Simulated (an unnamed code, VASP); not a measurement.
## One calculation of Ni, two programs

```
CELL_PARAMETERS angstrom
-1.22570 1.22570 1.73246
1.22570 -1.22570 1.73246
1.22570 1.22570 -1.73246
ATOMIC_POSITIONS crystal
Ni 0.00000 0.00000 0.00000
```

Alike in both runs: functional PBEsol; k mesh 10 × 10 × 10; occupations gaussian, width 0.1 eV; collinear spin.

The unnamed code relaxed the structure, and its values are those at the end. VASP's run is a single point on that final structure, the one shown.

```csv
,VASP,unnamed code
version,VASP 6.6.1,unnamed code
potentials or method,"VASP PAW PBE potentials, release 64 (Ni)","scalar-relativistic, plane waves, PAW"
plane-wave cutoff (eV),600,420
valence electrons in the cell,10,18
```

The unnamed code gave:

```
gap on the k mesh at the Fermi level (eV)                     : none
pressure (GPa)                                                : 0.0
net moment per atom (μB)                                      : 0.72
size of the moment on the site where the two differ most (μB) : 0.76
```

**Question.** Which values does VASP return?

**Answer.** gap on the k mesh at the Fermi level (eV): none; pressure (GPa): -0.3; net moment per atom (μB): 0.71; size of the moment on the site where the two differ most (μB): 0.71.

VASP's potentials were made for PBE, not for PBEsol. Site moments also hang on the region over which each program counts them. A gap of «none» marks a metal or a gap that the smearing closes. With one functional, cell and mesh, what is left measures potentials, basis and numerics. VASP's potentials hold 10 valence electrons a cell and the unnamed code's 18, so a difference there can come from the potentials and not from the codes.

The k mesh is coarse, so the values compare programs but aren't converged.
